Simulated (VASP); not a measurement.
Mg2Ga4HO7 (a cell with a defect), 14 atoms in the cell. The cell holds a defect, 14 atoms: a = 5.911 Å, b = 5.911 Å, c = 5.911 Å, α = 60.00°, β = 60.00°, γ = 60.00°. 

* Program: VASP 6.6.1
* Task: single point
* Functional: PBEsol
* Potentials or basis: VASP PAW PBE potentials, release 64 (Mg, Ga_d, O, H)
* Cutoff: 520 eV
* k mesh: 2 × 2 × 2, shifted
* Occupations: fermi-dirac, width 0.05 eV
* Spin: collinear spin
* Starting moments: [0.071, 0.071, 0.071, 0.071, 0.071, 0.071, 0.071, 0.071, 0.071, 0.071, 0.071, 0.071, 0.071, 0.071] μB
* Dipole correction: no
* Charge: 1
* Further INCAR settings: ALGO = Normal; EDIFF = 1e-06; NBANDS = 66; NELECT = 98.0

Potentials or basis: VASP PAW PBE potentials, release 64 (Mg, Ga_d, O, H).

Command:

```sh
$ cat potpaw_PBE.64/Mg/POTCAR potpaw_PBE.64/Ga_d/POTCAR potpaw_PBE.64/O/POTCAR potpaw_PBE.64/H/POTCAR > POTCAR
$ mpirun -np 1 vasp_std > vasp.out
```

Hardware: 1 thread of Intel(R) Xeon(R) Platinum 8259CL CPU @ 2.50GHz (Skylake/Cascade Lake) (shared host).

How long does it take, and how much memory?

Wall time 7 min on 1 thread of Intel(R) Xeon(R) Platinum 8259CL CPU @ 2.50GHz (Skylake/Cascade Lake) (shared host), peak memory 0.53 GiB. Counts: scf iterations 16, k points 16.
